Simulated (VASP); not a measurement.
# C18F in VASP: single point with PBE

Aim: the single point of C18F with PBE.

All numbers are computed with VASP 6.6.1; they aren't measurements. Logs are shortened: lines on timing, memory, paths and dates and some standing lists are left out, and cuts for length are marked.

### Step 1. The cell of the first run

The cell holds a slab with vacuum, 19 atoms: a = 7.398 Å, b = 7.398 Å, c = 12.000 Å, α = 90.00°, β = 90.00°, γ = 120.00°.

### Step 2. Single point, PBE, collinear spin, zero start

File INCAR:

```
SYSTEM = C18F
ALGO = Normal
EDIFF = 1E-7
ENCUT = 520
GGA = PE
ISIF = 2
ISMEAR = 0
ISPIN = 2
LASPH = .True.
LCHARG = .False.
LORBIT = 11
LREAL = Auto
LWAVE = .False.
MAGMOM = 0 0 0 0 0 0 0 0 0 0 0 0 0 0 0 0 0 0 0
NBANDS = 58
NELM = 150
PREC = Accurate
SIGMA = 0.05
```

File KPOINTS:

```
k-points
0
Gamma
  2 2 1
  0 0 0
```

File POSCAR:

```
C18F
1.0
    7.3980000000      0.0000000000      0.0000000000
   -3.6990000000      6.4068560000      0.0000000000
    0.0000000000      0.0000000000     12.0000000000
C F
18 1
Direct
   -0.0008974638     -0.0061604319      0.0796726667
    0.2210005458      0.1047356145      0.0786303333
   -0.0012612343      0.3270390344      0.0782243333
    0.2204422733      0.4378918459      0.0787971667
   -0.0008853317      0.6605988959      0.0796882500
    0.2210117488      0.7716112240      0.0786444167
    0.3327342419     -0.0059589290      0.0787901667
    0.5544495931      0.1048951311      0.0782067500
    0.3322020135      0.3272188418      0.0786287500
    0.5540906765      0.4381034941      0.0796694167
    0.3322070501      0.6603243463      0.0786397500
    0.5540996655      0.7713244999      0.0796722500
    0.6655677750     -0.0063605300      0.0786886667
    0.8876091020      0.1046591339      0.0786949167
    0.6655704595      0.3272728465      0.0786920000
    0.8876062317      0.4382862671      0.0787090000
    0.6650690198      0.6601999483      0.0847815000
    0.8881714432      0.7717502937      0.0847771667
    0.7764637869      0.7157599609      0.2558918333
```

Potentials or basis: VASP PAW PBE potentials, release 64 (C, F).

The run is started by

```sh
> cat potpaw_PBE.64/C/POTCAR potpaw_PBE.64/F/POTCAR > POTCAR
> mpirun -np 1 vasp_std > vasp.out
```

OUTCAR:

```text
SYSTEM = C18F
   EDIFF = 1E-7
   ENCUT = 520
   GGA = PE
   ISIF = 2
   ISMEAR = 0
   ISPIN = 2
   LASPH = .True.
   LORBIT = 11
   LREAL = Auto
   NELM = 150
   PREC = Accurate

 ion  position               nearest neighbor table
   1  0.999  0.994  0.080-   2 1.42  18 1.42  14 1.42
   2  0.221  0.105  0.079-   1 1.42   7 1.43   9 1.43
   3  0.999  0.327  0.078-   4 1.42  16 1.42  14 1.42
   4  0.220  0.438  0.079-   3 1.42  11 1.43   9 1.43
   5  0.999  0.661  0.080-   6 1.42  18 1.42  16 1.42
   6  0.221  0.772  0.079-   5 1.42   7 1.43  11 1.43
[... 10 lines left out ...]
  17  0.665  0.660  0.085-  12 1.42  10 1.42  18 1.43
  18  0.888  0.772  0.085-   1 1.42   5 1.42  17 1.43
  19  0.776  0.716  0.256-

  LATTYP: Found a hexagonal cell.
 ALAT       =     7.3980000000
 C/A-ratio  =     1.6220600162

  Lattice vectors:

 A1 = (   7.3980000000,   0.0000000000,   0.0000000000)
 A2 = (  -3.6990000000,   6.4068560000,   0.0000000000)
 A3 = (   0.0000000000,   0.0000000000,  12.0000000000)

Analysis of symmetry for initial positions (statically):
=====================================================================
 Subroutine PRICEL returns:
 Original cell was already a primitive cell.

 Routine SETGRP: Setting up the symmetry group for a
 hexagonal supercell.

 Subroutine GETGRP returns: Found  1 space group operations
 (whereof  1 operations were pure point group operations)
 out of a pool of 24 trial point group operations.

The static configuration has the point symmetry C_1 .

Analysis of symmetry for dynamics (positions and initial velocities):
=====================================================================
 Subroutine PRICEL returns:
 Original cell was already a primitive cell.

 Routine SETGRP: Setting up the symmetry group for a
 hexagonal supercell.

 Subroutine GETGRP returns: Found  1 space group operations
 (whereof  1 operations were pure point group operations)
 out of a pool of 24 trial point group operations.

The dynamic configuration has the point symmetry C_1 .

Analysis of structural, dynamic, and magnetic symmetry:
=====================================================================
 Subroutine PRICEL returns:
 Original cell was already a primitive cell.

 Routine SETGRP: Setting up the symmetry group for a
 hexagonal supercell.

 Subroutine GETGRP returns: Found  1 space group operations
 (whereof  1 operations were pure point group operations)
 out of a pool of 24 trial point group operations.

The overall configuration has the point symmetry C_1 .

 Subroutine INISYM returns: Found  1 space group operations
 (whereof  1 operations are pure point group operations),
 and found     1 'primitive' translations

----------------------------------------------------------------------------------------

                                     Primitive cell

  volume of cell :     568.7750

  direct lattice vectors                    reciprocal lattice vectors
     7.398000000  0.000000000  0.000000000     0.135171668  0.078041398  0.000000000
    -3.699000000  6.406856000  0.000000000     0.000000000  0.156082796  0.000000000
     0.000000000  0.000000000 12.000000000     0.000000000  0.000000000  0.083333333

  length of vectors
     7.398000000  7.398000054 12.000000000     0.156082797  0.156082796  0.083333333

  position of ions in fractional coordinates (direct lattice)
     0.999102536  0.993839568  0.079672667
     0.221000546  0.104735615  0.078630333
     0.998738766  0.327039034  0.078224333
     0.220442273  0.437891846  0.078797167
     0.999114668  0.660598896  0.079688250
     0.221011749  0.771611224  0.078644417
[... 11 lines left out ...]
     0.888171443  0.771750294  0.084777167
     0.776463787  0.715759961  0.255891833

  ion indices of the primitive-cell ions
   primitive index   ion index
                 1           1
                 2           2
                 3           3
                 4           4
                 5           5
                 6           6
[... 11 lines left out ...]
                18          18
                19          19

----------------------------------------------------------------------------------------

 KPOINTS: k-points

Automatic generation of k-mesh.
 Grid dimensions read from file:
 generate k-points for:    2    2    1

 Generating k-lattice:

  Cartesian coordinates                     Fractional coordinates (reciprocal lattice)
     0.067585834  0.039020699  0.000000000     0.500000000  0.000000000  0.000000000
     0.000000000  0.078041398  0.000000000     0.000000000  0.500000000  0.000000000
     0.000000000  0.000000000  0.083333333     0.000000000  0.000000000  1.000000000

  Length of vectors
     0.078041399  0.078041398  0.083333333

  Shift w.r.t. Gamma in fractional coordinates (k-lattice)
     0.000000000  0.000000000  0.000000000

 Subroutine IBZKPT returns following result:
 ===========================================

 Found      4 irreducible k-points:

 Following reciprocal coordinates:
            Coordinates               Weight
  0.000000  0.000000  0.000000      1.000000
  0.500000  0.000000  0.000000      1.000000
  0.000000  0.500000  0.000000      1.000000
  0.500000  0.500000  0.000000      1.000000
   k-points           NKPTS =      4   k-points in BZ     NKDIM =      4   number of bands    NBANDS=     58
   number of dos      NEDOS =    301   number of ions     NIONS =     19
   total plane-waves  NPLWV = 282240
   dimension x,y,z NGX =    56 NGY =   56 NGZ =   90
   dimension x,y,z NGXF=   112 NGYF=  112 NGZF=  180
   ions per type =              18   1
   NGX,Y,Z   is equivalent  to a cutoff of  12.58, 12.58, 12.47 a.u.
   NGXF,Y,Z  is equivalent  to a cutoff of  25.17, 25.17, 24.94 a.u.
 SYSTEM =  C18F
   PREC   = accura    normal or accurate (medium, high low for compatibility)
   ISTART =      0    job   : 0-new  1-cont  2-samecut
   ICHARG =      2    charge: 1-file 2-atom 10-const
   ISPIN  =      2    spin polarized calculation?
   LNONCOLLINEAR =      F non collinear calculations
   LSORBIT =      F    spin-orbit coupling
   LASPH  =      T    aspherical Exc in radial PAW
   ENCUT  =  520.0 eV  38.22 Ry    6.18 a.u.  13.76 13.76 22.31*2*pi/ulx,y,z
   NELM   =    150;   NELMIN=  2; NELMDL= -5     # of ELM steps
   EDIFF  = 0.1E-06   stopping-criterion for ELM
   LREAL  =      T    real-space projection
   EDIFFG = 0.1E-05   stopping-criterion for IOM
   NSW    =      0    number of steps for IOM
   IBRION =     -1    ionic relax: 0-MD 1-quasi-New 2-CG
   NFREE  =      0    steps in history (QN), initial steepest desc. (CG)
   ISIF   =      2    stress and relaxation
   ISYM   =      2    0-nonsym 1-usesym 2-fastsym
   POTIM  = 0.5000    time-step for ionic-motion
   TEBEG  =    0.0;   TEEND  =   0.0 temperature during run
   PSTRESS=    0.0 pullay stress
   NELECT =      79.0000    total number of electrons
   NUPDOWN=      -1.0000    fix difference up-down
   EMIN   =  10.00;   EMAX   =-10.00  energy-range for DOS
   EFERMI =   0.00;   METHOD = LEGACY
   ISMEAR =     0;   SIGMA  =   0.05  broadening in eV -4-tet -1-fermi 0-gaus
   EFERMI_NEDOS =   21; number of points for ismear=-14 and -15
   IALGO  =     38    algorithm
   IMIX   =      4    mixing-type and parameters
     AMIX     =   0.40;   BMIX     =  1.00
     AMIX_MAG =   1.60;   BMIX_MAG =  1.00
  volume/ion in A,a.u.               =      29.94       202.01
  Fermi-wavevector in a.u.,A,eV,Ry     =   0.847820  1.602148  9.779852  0.718799
  Thomas-Fermi vector in A             =   1.963386
   LORBIT       =     11    0 simple, 1 ext, 2 COOP (PROOUT), +10 PAW based schemes
   GGA     = PE    functional components
   LHFCALC =     F    Hartree Fock is set to
   AEXX    =    0.0000 exact exchange contribution
   IVDW    =     0    specifies the selected vdW correction
   LEPSILON=     F    determine dielectric tensor
   LRPA    =     F    only Hartree local field effects (RPA)
 spin polarized calculation
 Gauss-broadening in eV      SIGMA  =   0.05
  energy-cutoff  :      520.00
  volume of cell :      568.78
 maximum number of plane-waves:     15363
 NGX is ok and might be reduce to    56

 number of electron      78.9999992 magnetization      -0.0000000

 number of electron      78.9999992 magnetization       0.0000000

 Free energy of the ion-electron system (eV)
  ---------------------------------------------------
  ext. energy  EPLUGINS =         0.00000000
  ---------------------------------------------------
  free energy    TOTEN  =      -168.22865844 eV

  energy without entropy =     -168.22865844  energy(sigma->0) =     -168.22865844

 E-fermi :  -2.7237     XC(G=0):  -3.8493

 val. band max:       -2.9562463716   @ k =   0.0000   0.5000   0.0000
 cond. band min:      -2.4944068790   @ k =   0.0000   0.0000   0.0000
 fundamental gap:      0.4618394926
 Fermi energy:        -2.7236829838

 spin component 1

 k-point     1 :       0.0000    0.0000    0.0000
  band No.  band energies     occupation
      1     -22.5676      1.00000
      2     -21.9545      1.00000
      3     -19.5261      1.00000
      4     -19.5174      1.00000
      5     -19.5143      1.00000
      6     -19.4864      1.00000
[... 43 lines left out ...]
     50       2.8617      0.00000
     51       3.6237      0.00000
[... 160 lines left out ...]
     50       3.8668      0.00000
     51       3.8944      0.00000
 Fermi energy:        -2.7236829838

 spin component 2

 k-point     1 :       0.0000    0.0000    0.0000
  band No.  band energies     occupation
      1     -22.5676      1.00000
      2     -21.9545      1.00000
      3     -19.5261      1.00000
      4     -19.5174      1.00000
      5     -19.5143      1.00000
      6     -19.4864      1.00000
[... 43 lines left out ...]
     50       2.8617      0.00000
     51       3.6237      0.00000
[... 160 lines left out ...]
     50       3.8668      0.00000
     51       3.8944      0.00000
 [bands above 51 left out]

------------------------ aborting loop because EDIFF is reached ----------------------------------------

  FORCE on cell =-STRESS in cart. coord.  units (eV):
  Direction    XX          YY          ZZ          XY          YZ          ZX
  --------------------------------------------------------------------------------------
  -------------------------------------------------------------------------------------
  Total       -0.4392557     -0.3327205     -0.2311291     -0.1037068     -0.0047997      0.0011531
  in kB       -1.2373354     -0.9372374     -0.6510656     -0.2921308     -0.0135202      0.0032482
  external PRESSURE =      -0.9418795 kB  Pullay stress =       0.0000000 kB

 VOLUME and BASIS-vectors are now :
 -----------------------------------------------------------------------------
  energy-cutoff  :      520.00
  volume of cell :      568.78
      direct lattice vectors                 reciprocal lattice vectors
     7.398000000  0.000000000  0.000000000     0.135171668  0.078041398  0.000000000
    -3.699000000  6.406856000  0.000000000     0.000000000  0.156082796  0.000000000
     0.000000000  0.000000000 12.000000000     0.000000000  0.000000000  0.083333333

 POSITION                                       TOTAL-FORCE (eV/Angst)
 -----------------------------------------------------------------------------------
      3.71515      6.36739      0.95607         0.004948     -0.000264      0.004147
      1.24754      0.67103      0.94356        -0.003330      0.004009      0.000297
      6.17895      2.09529      0.93869        -0.001065     -0.000849     -0.002665
      0.01107      2.80551      0.94557         0.000389     -0.001933      0.001079
      4.94790      4.23236      0.95626        -0.000613      0.000518      0.000575
     -1.21914      4.94360      0.94373        -0.002323     -0.001482     -0.002834
[... 11 lines left out ...]
      3.71599      4.94449      1.01733         0.000657     -0.001368      0.000138
      3.09668      4.58577      3.07070        -0.002393      0.000758      0.004997
 -----------------------------------------------------------------------------------
    total drift:                               -0.006208     -0.002843      0.008712

  FREE ENERGIE OF THE ION-ELECTRON SYSTEM (eV)
  ---------------------------------------------------
  free  energy   TOTEN  =      -168.2286584397 eV

  energy  without entropy=     -168.2286584397  energy(sigma->0) =     -168.22865844

 total charge

# of ion       s       p       d       tot
------------------------------------------
    1        0.864   1.782   0.000   2.646
    2        0.865   1.777   0.000   2.642
    3        0.864   1.782   0.000   2.646
    4        0.862   1.787   0.000   2.650
    5        0.864   1.782   0.000   2.646
    6        0.865   1.777   0.000   2.642
[... 11 lines left out ...]
   18        0.867   1.749   0.000   2.617
   19        1.746   4.244   0.000   5.991
--------------------------------------------------
tot         17.304  36.232   0.000  53.536

 magnetization (x)

# of ion       s       p       d       tot
------------------------------------------
    1       -0.000  -0.000   0.000  -0.000
    2        0.000  -0.000   0.000  -0.000
    3       -0.000   0.000   0.000   0.000
    4        0.000   0.000   0.000   0.000
    5        0.000   0.000   0.000   0.000
    6        0.000   0.000   0.000   0.000
[... 11 lines left out ...]
   18       -0.000  -0.000   0.000  -0.000
   19        0.000   0.000   0.000   0.000
--------------------------------------------------
tot          0.000   0.000   0.000   0.000
```

Wall time 6.7 min (1 thread of Intel Xeon 6975P-C (Granite Rapids), shared host); peak memory 0.87 GiB.

Results:

```yaml
Free_energy: -168.2287 eV
Largest_force: 0.008 eV/Å
Net_moment: 0.00 μB per cell
Valence_electrons_inside_the_program's_atomic_spheres: C 2.65, 2.64, 2.62 (each value once); F 5.99
```

Forces in eV/Å, atoms in the order of the input:
```
C    0.005  0.000  0.004
C   -0.003  0.004  0.000
C   -0.001 -0.001 -0.003
C    0.000 -0.002  0.001
C   -0.001  0.001  0.001
C   -0.002 -0.001 -0.003
C    0.000  0.002 -0.002
C    0.001 -0.003  0.001
C   -0.001  0.001 -0.002
C   -0.001  0.001  0.001
C    0.004 -0.005  0.000
C   -0.003  0.002  0.005
C    0.008  0.002  0.000
C    0.000  0.002  0.000
C   -0.002 -0.001 -0.001
C    0.003  0.001 -0.005
C   -0.006 -0.001 -0.004
C    0.001 -0.001  0.000
F   -0.002  0.001  0.005
```

Caveat: the k points lie up to 0.49 Å⁻¹ apart; there is no dipole correction, which matters where the two faces differ; no moment was typed at the start, so none could form.
